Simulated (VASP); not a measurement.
# Ge8H3N in VASP: a series of runs

Runs on Ge8H3N. Level: PBEsol. Tasks: single point.

Everything below comes from runs of VASP 6.6.1. Logs are shortened: lines on timing, memory, paths and dates and some standing lists are left out, and cuts for length are marked.

## 1. The cell of the first run

The cell holds a slab with vacuum, 24 atoms: a = 8.004 Å, b = 8.004 Å, c = 18.175 Å, α = 90.00°, β = 90.00°, γ = 60.00°.

## 2. Single point, PBEsol

Contents of INCAR:

```
PREC = Accurate ; ENCUT = 520
EDIFF = 1E-6 ; ISMEAR = 0
SIGMA = 0.05 ; LREAL = Auto
LASPH = T ; NELM = 100
ALGO = Normal ; ISIF = 2
LWAVE = F ; LCHARG = F
GGA = PS ; NBANDS = 138
```

Contents of KPOINTS:

```
Automatic mesh
0
Gamma
  2 2 1
```

Contents of POSCAR:

```
Ge8H3N
1.0
    8.0044490000      0.0000000000      0.0000000000
    4.0022240000      6.9320560000      0.0000000000
    0.0000000000      0.0000000000     18.1747530000
H Ge N
6 16 2
Direct
    0.1666667467      0.1666667148      0.0550213805
    0.6666666843      0.1666667148      0.0550213805
    0.1666667467      0.6666667148      0.0550213805
    0.6666666843      0.6666667148      0.0550213805
    0.0246790819      0.4803365697      0.4438912045
    0.5045975523      0.4934830301      0.4432804121
    0.1666667467      0.1666667148      0.1403045202
    0.6666666843      0.1666667148      0.1403045202
    0.1666667467      0.6666667148      0.1403045202
    0.6666666843      0.6666667148      0.1403045202
   -0.1671375464      0.3329798548      0.1847800077
    0.3322412562      0.3339400316      0.1818292111
   -0.1716628772      0.8358282160      0.1871592973
    0.3317242300      0.8334756672      0.1837319055
   -0.1434618143      0.3075596908      0.3181148046
    0.3498900209      0.3288017292      0.3151594412
   -0.1196758948      0.8239050579      0.3234031296
    0.3311786783      0.8313175774      0.3181517240
    0.0176357955      0.0003835803      0.3911758801
    0.5309041660     -0.0206451015      0.3235410682
    0.0141679848      0.4847799845      0.3584713916
    0.5176587421      0.4942194639      0.3580116880
    0.5733325854      0.0698010807      0.5568715569
    0.5244322949      0.0328181134      0.5060382939
```

Potentials or basis: VASP PAW PBE potentials, release 64 (H, Ge_d, N).

On the command line:

```console
$ cat potpaw_PBE.64/H/POTCAR potpaw_PBE.64/Ge_d/POTCAR potpaw_PBE.64/N/POTCAR > POTCAR
$ mpirun -np 1 vasp_std > vasp.out
```

OUTCAR:

```text
PREC = Accurate
   ENCUT = 520
   EDIFF = 1E-6
   ISMEAR = 0
   LREAL = Auto
   LASPH = T
   NELM = 100
   ISIF = 2
   GGA = PS

 ion  position               nearest neighbor table
   1  0.167  0.167  0.055-   7 1.55
   2  0.667  0.167  0.055-   8 1.55
   3  0.167  0.667  0.055-   9 1.55
   4  0.667  0.667  0.055-  10 1.55
   5  0.025  0.480  0.444-  21 1.55
   6  0.505  0.493  0.443-  22 1.55
   7  0.167  0.167  0.140-   1 1.55  12 2.43  14 2.44  11 2.45
   8  0.667  0.167  0.140-   2 1.55  12 2.44  11 2.44  13 2.45
   9  0.167  0.667  0.140-   3 1.55  12 2.43  14 2.43  13 2.50
  10  0.667  0.667  0.140-   4 1.55  13 2.45  11 2.45  14 2.45
  11  0.833  0.333  0.185-  15 2.43   8 2.44  10 2.45   7 2.45
  12  0.332  0.334  0.182-  16 2.43   9 2.43   7 2.43   8 2.44
  13  0.828  0.836  0.187-  10 2.45   8 2.45   9 2.50  17 2.50
  14  0.332  0.833  0.184-   9 2.43   7 2.44  18 2.44  10 2.45
  15  0.857  0.308  0.318-  11 2.43  21 2.44  22 2.46  19 2.51
  16  0.350  0.329  0.315-  12 2.43  20 2.43  22 2.44  21 2.46
  17  0.880  0.824  0.323-  20 2.43  21 2.45  19 2.50  13 2.50
  18  0.331  0.831  0.318-  20 2.42  14 2.44  22 2.45  19 2.55
  19  0.018  0.000  0.391-  17 2.50  15 2.51  18 2.55
  20  0.531  0.979  0.324-  18 2.42  17 2.43  16 2.43
  21  0.014  0.485  0.358-   5 1.55  15 2.44  17 2.45  16 2.46
  22  0.518  0.494  0.358-   6 1.55  16 2.44  18 2.45  15 2.46
  23  0.573  0.070  0.557-  24 1.10
  24  0.524  0.033  0.506-  23 1.10

  LATTYP: Found a hexagonal cell.
 ALAT       =     8.0044485965
 C/A-ratio  =     2.2705815124

  Lattice vectors:

 A1 = (  -4.0022240000,  -6.9320560000,   0.0000000000)
 A2 = (   8.0044490000,   0.0000000000,   0.0000000000)
 A3 = (   0.0000000000,   0.0000000000,  18.1747530000)

Analysis of symmetry for initial positions (statically):
=====================================================================
 Subroutine PRICEL returns:
 Original cell was already a primitive cell.

 Routine SETGRP: Setting up the symmetry group for a
 hexagonal supercell.

 Subroutine GETGRP returns: Found  1 space group operations
 (whereof  1 operations were pure point group operations)
 out of a pool of 24 trial point group operations.

The static configuration has the point symmetry C_1 .

Analysis of symmetry for dynamics (positions and initial velocities):
=====================================================================
 Subroutine PRICEL returns:
 Original cell was already a primitive cell.

 Routine SETGRP: Setting up the symmetry group for a
 hexagonal supercell.

 Subroutine GETGRP returns: Found  1 space group operations
 (whereof  1 operations were pure point group operations)
 out of a pool of 24 trial point group operations.

The dynamic configuration has the point symmetry C_1 .

 Subroutine INISYM returns: Found  1 space group operations
 (whereof  1 operations are pure point group operations),
 and found     1 'primitive' translations

----------------------------------------------------------------------------------------

                                     Primitive cell

  volume of cell :    1008.4678

  direct lattice vectors                    reciprocal lattice vectors
     8.004449000  0.000000000  0.000000000     0.124930523 -0.072128664  0.000000000
     4.002224000  6.932056000  0.000000000     0.000000000  0.144257346  0.000000000
     0.000000000  0.000000000 18.174753000     0.000000000  0.000000000  0.055021380

  length of vectors
     8.004449000  8.004448596 18.174753000     0.144257339  0.144257346  0.055021380

  position of ions in fractional coordinates (direct lattice)
     0.166666747  0.166666715  0.055021381
     0.666666684  0.166666715  0.055021381
     0.166666747  0.666666715  0.055021381
     0.666666684  0.666666715  0.055021381
     0.024679082  0.480336570  0.443891204
     0.504597552  0.493483030  0.443280412
[... 16 lines left out ...]
     0.573332585  0.069801081  0.556871557
     0.524432295  0.032818113  0.506038294

  ion indices of the primitive-cell ions
   primitive index   ion index
                 1           1
                 2           2
                 3           3
                 4           4
                 5           5
                 6           6
[... 16 lines left out ...]
                23          23
                24          24

----------------------------------------------------------------------------------------

 KPOINTS: Automatic mesh

Automatic generation of k-mesh.
 Grid dimensions read from file:
 generate k-points for:    2    2    1

 Generating k-lattice:

  Cartesian coordinates                     Fractional coordinates (reciprocal lattice)
     0.062465262 -0.036064332  0.000000000     0.500000000 -0.000000000  0.000000000
     0.000000000  0.072128673  0.000000000     0.000000000  0.500000000  0.000000000
     0.000000000  0.000000000  0.055021380     0.000000000  0.000000000  1.000000000

  Length of vectors
     0.072128669  0.072128673  0.055021380

  Shift w.r.t. Gamma in fractional coordinates (k-lattice)
     0.000000000  0.000000000  0.000000000

 Subroutine IBZKPT returns following result:
 ===========================================

 Found      4 irreducible k-points:

 Following reciprocal coordinates:
            Coordinates               Weight
  0.000000  0.000000  0.000000      1.000000
  0.500000  0.000000  0.000000      1.000000
  0.500000  0.500000  0.000000      1.000000
  0.000000  0.500000  0.000000      1.000000
   k-points           NKPTS =      4   k-points in BZ     NKDIM =      4   number of bands    NBANDS=    138
   number of dos      NEDOS =    301   number of ions     NIONS =     24
   total plane-waves  NPLWV = 504000
   dimension x,y,z NGX =    60 NGY =   60 NGZ =  140
   dimension x,y,z NGXF=   120 NGYF=  120 NGZF=  280
   ions per type =               6  16   2
   NGX,Y,Z   is equivalent  to a cutoff of  12.46, 12.46, 12.81 a.u.
   NGXF,Y,Z  is equivalent  to a cutoff of  24.92, 24.92, 25.61 a.u.
 SYSTEM =  unknown system
   PREC   = accura    normal or accurate (medium, high low for compatibility)
   ISTART =      0    job   : 0-new  1-cont  2-samecut
   ICHARG =      2    charge: 1-file 2-atom 10-const
   ISPIN  =      1    spin polarized calculation?
   LNONCOLLINEAR =      F non collinear calculations
   LSORBIT =      F    spin-orbit coupling
   LASPH  =      T    aspherical Exc in radial PAW
   ENCUT  =  520.0 eV  38.22 Ry    6.18 a.u.  14.88 14.88 33.79*2*pi/ulx,y,z
   NELM   =    100;   NELMIN=  2; NELMDL= -5     # of ELM steps
   EDIFF  = 0.1E-05   stopping-criterion for ELM
   LREAL  =      T    real-space projection
   EDIFFG = 0.1E-04   stopping-criterion for IOM
   NSW    =      0    number of steps for IOM
[... 5 lines left out ...]
   TEBEG  =    0.0;   TEEND  =   0.0 temperature during run
   PSTRESS=    0.0 pullay stress
   NELECT =     240.0000    total number of electrons
   NUPDOWN=      -1.0000    fix difference up-down
   EMIN   =  10.00;   EMAX   =-10.00  energy-range for DOS
   EFERMI =   0.00;   METHOD = LEGACY
   ISMEAR =     0;   SIGMA  =   0.05  broadening in eV -4-tet -1-fermi 0-gaus
   EFERMI_NEDOS =   21; number of points for ismear=-14 and -15
   IALGO  =     38    algorithm
   IMIX   =      4    mixing-type and parameters
     AMIX     =   0.40;   BMIX     =  1.00
     AMIX_MAG =   1.60;   BMIX_MAG =  1.00
  volume/ion in A,a.u.               =      42.02       283.56
  Fermi-wavevector in a.u.,A,eV,Ry     =   1.014514  1.917153 14.003633  1.029238
  Thomas-Fermi vector in A             =   2.147746
   LORBIT       =      0    0 simple, 1 ext, 2 COOP (PROOUT), +10 PAW based schemes
   GGA     = PS    functional components
   LHFCALC =     F    Hartree Fock is set to
   AEXX    =    0.0000 exact exchange contribution
   IVDW    =     0    specifies the selected vdW correction
   LEPSILON=     F    determine dielectric tensor
   LRPA    =     F    only Hartree local field effects (RPA)
 non-spin polarized calculation
 Gauss-broadening in eV      SIGMA  =   0.05
  energy-cutoff  :      520.00
  volume of cell :     1008.47
 maximum number of plane-waves:     27152
 NGX is ok and might be reduce to    60

 number of electron     240.0000041 magnetization

 Free energy of the ion-electron system (eV)
  ---------------------------------------------------
  ext. energy  EPLUGINS =         0.00000000
  ---------------------------------------------------
  free energy    TOTEN  =      -111.20857106 eV

  energy without entropy =     -111.20844536  energy(sigma->0) =     -111.20850821

 E-fermi :  -0.9606     XC(G=0):  -4.8752

 val. band max:       -1.0692239111   @ k =   0.0000   0.0000   0.0000
 cond. band min:      -0.8519604103   @ k =   0.0000   0.0000   0.0000
 fundamental gap:      0.2172635008
 Fermi energy:        -0.9605921612

 k-point     1 :       0.0000    0.0000    0.0000
  band No.  band energies     occupation
      1     -25.7465      2.00000
      2     -25.6822      2.00000
      3     -25.6698      2.00000
      4     -25.6150      2.00000
      5     -25.5946      2.00000
      6     -25.4633      2.00000
[... 124 lines left out ...]
    131       1.2666      0.00000
    132       1.4898      0.00000

 k-point     2 :       0.5000    0.0000    0.0000
  band No.  band energies     occupation
      1     -25.7462      2.00000
      2     -25.6823      2.00000
      3     -25.6698      2.00000
      4     -25.6158      2.00000
      5     -25.5961      2.00000
      6     -25.4749      2.00000
[... 124 lines left out ...]
    131       2.2813      0.00000
    132       2.5346      0.00000

 k-point     3 :       0.5000    0.5000    0.0000
  band No.  band energies     occupation
      1     -25.7462      2.00000
      2     -25.6822      2.00000
      3     -25.6698      2.00000
      4     -25.6158      2.00000
      5     -25.5961      2.00000
      6     -25.4719      2.00000
[... 124 lines left out ...]
    131       2.3114      0.00000
    132       2.4484      0.00000

 k-point     4 :       0.0000    0.5000    0.0000
  band No.  band energies     occupation
      1     -25.7463      2.00000
      2     -25.6822      2.00000
      3     -25.6698      2.00000
      4     -25.6167      2.00000
      5     -25.5961      2.00000
      6     -25.4727      2.00000
[... 124 lines left out ...]
    131       2.1591      0.00000
    132       2.3273      0.00000
 [bands above 132 left out]

------------------------ aborting loop because EDIFF is reached ----------------------------------------

  FORCE on cell =-STRESS in cart. coord.  units (eV):
  Direction    XX          YY          ZZ          XY          YZ          ZX
  --------------------------------------------------------------------------------------
  -------------------------------------------------------------------------------------
  Total        0.6511769      1.4703439      1.2608378      2.0828965      0.4271297      0.7186720
  in kB        1.0345406      2.3359711      2.0031237      3.3091484      0.6785914      1.1417718
  external PRESSURE =       1.7912118 kB  Pullay stress =       0.0000000 kB

 VOLUME and BASIS-vectors are now :
 -----------------------------------------------------------------------------
  energy-cutoff  :      520.00
  volume of cell :     1008.47
      direct lattice vectors                 reciprocal lattice vectors
     8.004449000  0.000000000  0.000000000     0.124930523 -0.072128664  0.000000000
     4.002224000  6.932056000  0.000000000     0.000000000  0.144257346  0.000000000
     0.000000000  0.000000000 18.174753000     0.000000000  0.000000000  0.055021380

 POSITION                                       TOTAL-FORCE (eV/Angst)
 -----------------------------------------------------------------------------------
      2.00111      1.15534      1.00000         0.038962     -0.015316     -0.002276
      6.00334      1.15534      1.00000         0.019589     -0.064717      0.006956
      4.00222      4.62137      1.00000        -0.051333      0.040825     -0.075508
      8.00445      4.62137      1.00000         0.059932      0.021976     -0.027821
      2.11996      3.32972      8.06761        -0.001333      0.000237     -0.020799
      6.01405      3.42085      8.05651         0.001781     -0.000251     -0.020995
[... 16 lines left out ...]
      4.86857      0.48387     10.12100         0.916078      0.436561      1.571932
      4.32914      0.22750      9.19712        -0.917582     -0.435490     -1.573130
 -----------------------------------------------------------------------------------
    total drift:                                0.005656     -0.002122     -0.011479

  FREE ENERGIE OF THE ION-ELECTRON SYSTEM (eV)
  ---------------------------------------------------
  free  energy   TOTEN  =      -111.2085710636 eV

  energy  without entropy=     -111.2084453605  energy(sigma->0) =     -111.20850821
```

It took 20 min on 1 thread of Intel Xeon Platinum 8259CL at 2.50GHz (Skylake/Cascade Lake), shared host; peak memory 1.1 GiB.

What came out:

```
Free energy            : -111.2086 eV
Largest force          : 1.873 eV/Å
Band gap on the k mesh : 0.22 eV
```

Forces on the atoms (eV/Å):
```
H    0.039 -0.015 -0.002
H    0.020 -0.065  0.007
H   -0.051  0.041 -0.076
H    0.060  0.022 -0.028
H   -0.001  0.000 -0.021
H    0.002  0.000 -0.021
Ge  -0.017 -0.051 -0.013
Ge   0.089  0.044 -0.046
Ge  -0.106  0.112  0.011
Ge  -0.033 -0.087  0.149
Ge   0.000  0.002  0.003
Ge   0.001  0.000 -0.001
Ge  -0.001 -0.001 -0.005
Ge   0.002 -0.001 -0.001
Ge   0.002  0.002 -0.004
Ge  -0.001 -0.001 -0.003
Ge  -0.003  0.003  0.001
Ge   0.005  0.001 -0.004
Ge  -0.002 -0.002  0.005
Ge  -0.001 -0.003  0.005
Ge   0.003 -0.002  0.022
Ge  -0.005  0.000  0.021
N    0.916  0.437  1.572
N   -0.918 -0.435 -1.573
```

Levels at points of the mesh, in eV from the valence-band top:
| k point | band 117 | band 118 | band 119 | band 120 | band 121 | band 122 | band 123 | band 124 |
| --- | --- | --- | --- | --- | --- | --- | --- | --- |
| (0.00, 0.00, 0.00) | -0.70 | -0.63 | -0.13 | 0.00 | 0.22 | 0.97 | 1.11 | 1.30 |
| (0.50, 0.00, 0.00) | -1.56 | -0.83 | -0.71 | -0.60 | 0.72 | 1.74 | 1.82 | 2.05 |
| (0.50, 0.50, 0.00) | -1.55 | -0.83 | -0.64 | -0.59 | 0.67 | 1.75 | 1.95 | 2.03 |
| (0.00, 0.50, 0.00) | -1.59 | -0.78 | -0.68 | -0.64 | 0.63 | 1.73 | 1.89 | 2.00 |

Caveat: the k points lie up to 0.45 Å⁻¹ apart; the standard files for N, O and F lose accuracy on very short bonds; there is no dipole correction, which matters where the two faces differ; the PAW data sets were made with another functional, which shifts forces and pressure a little.

[end of part 1 of 2]
